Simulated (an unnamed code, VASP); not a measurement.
Given: the input of a run of the unnamed code on FeGe.

Contents of input.yaml:

```yaml
crystal:
  lattice:
    - [4.9640603699, 0.0, 0.0]
    - [-2.4820301849, 4.2990023862, 0.0]
    - [0.0, 0.0, 4.0881379583]
  atoms:
    - { symbol: Ge, position: [0.6666666667, 0.3333333333, 0.5] }
    - { symbol: Ge, position: [0.3333333333, 0.6666666667, 0.5] }
    - { symbol: Ge, position: [0.0, 0.0, 0.0] }
    - { symbol: Fe, position: [0.0, 0.5, 0.0], spin: 3.0 }
    - { symbol: Fe, position: [0.5, 0.5, 0.0], spin: 3.0 }
    - { symbol: Fe, position: [0.5, 0.0, 0.0], spin: 3.0 }
hamiltonian:
  xc: lda
  pseudopotentials: { kind: paw }
magnetization:
  spin_polarized: true
kpoints:
  mp_grid: { grid: [6, 6, 7] }
scf:
  occupations: { method: fermi_dirac, width: 0.05 }
output:
  forces: true
  stress: true
  eigenvalues: true
```

Potentials or basis: unnamed-code PAW.

The run is started by

```sh
$ dft run input.yaml --threads 1 --pin off --max-ram 3584MiB --backend cpu --events-out ev --progress --plain --runs-dir out
```

Task: Set up the same calculation for VASP 6.6.1. Potentials there: VASP PAW LDA potentials, release 64 (Ge_d, Fe).

Result: As run (the cutoff follows the program's own potentials):

File INCAR:

```
SYSTEM = FeGe
PREC = Accurate
ENCUT = 520
EDIFF = 1E-6
ISMEAR = -1
SIGMA = 0.05
LREAL = .False.
LASPH = .True.
NELM = 150
ALGO = Normal
ISIF = 2
LWAVE = .False.
LCHARG = .True.
ISPIN = 2
MAGMOM = 0 0 0 3 3 3
LORBIT = 11
LMAXMIX = 4
LELF = .True.
LVHAR = .True.
NBANDS = 46
```

The input KPOINTS:

```
Automatic mesh
0
Gamma
  6 6 7
  0 0 0
```

POSCAR

```
FeGe
1.0
    4.9640603699      0.0000000000      0.0000000000
   -2.4820301849      4.2990023862      0.0000000000
    0.0000000000      0.0000000000      4.0881379583
Ge Fe
3 3
Direct
    0.6666666667      0.3333333333      0.5000000000
    0.3333333333      0.6666666667      0.5000000000
    0.0000000000      0.0000000000      0.0000000000
    0.0000000000      0.5000000000      0.0000000000
    0.5000000000      0.5000000000      0.0000000000
    0.5000000000      0.0000000000      0.0000000000
```

Potentials or basis: VASP PAW LDA potentials, release 64 (Ge_d, Fe).

The run is started by

```bash
$ cat potpaw_LDA.64/Ge_d/POTCAR potpaw_LDA.64/Fe/POTCAR > POTCAR
$ mpirun -np 1 vasp_std > vasp.out
```

Both were run:

|  | VASP | unnamed code | unnamed code less VASP |
| --- | --- | --- | --- |
| gap on the k mesh at the Fermi level (eV) | none | none | - |
| pressure (GPa) | -12.2 | -12.4 | -0.14 |
| traceless stress, the component that is largest in VASP (GPa) | -1.47 | -1.14 | +0.327 |
| net moment per atom (μB) | 0.64 | 0.66 | +0.023 |
| size of the moment on the site where the two differ most (μB) | 1.33 | 1.39 | +0.054 |

LDA's correlation is that of Perdew and Zunger in VASP and of Perdew and Wang (1992) in the unnamed code. Site moments also hang on the region over which each program counts them. A gap of «none» marks a metal or a gap that the smearing closes. VASP's potentials hold 66 valence electrons a cell and the unnamed code's 90, so a difference there can come from the potentials and not from the codes.

Cost of the runs:

|  | unnamed code | VASP |
| --- | --- | --- |
| wall time | 18 s | not given |
| run on | 1 thread | 1 core |
| processor | Intel Xeon at 2.3 GHz | Intel Xeon 6975P-C (Granite Rapids) |
| launch command | `dft run input.yaml --threads 1 --pin off --max-ram 3584MiB --backend cpu --events-out ev --progress --plain --runs-dir out` | `mpirun -np 1 vasp_std > vasp.out` |

Each run was timed once on a host shared with other jobs, which can slow it. A time includes anything else that the run computed. The unnamed code was a development build.
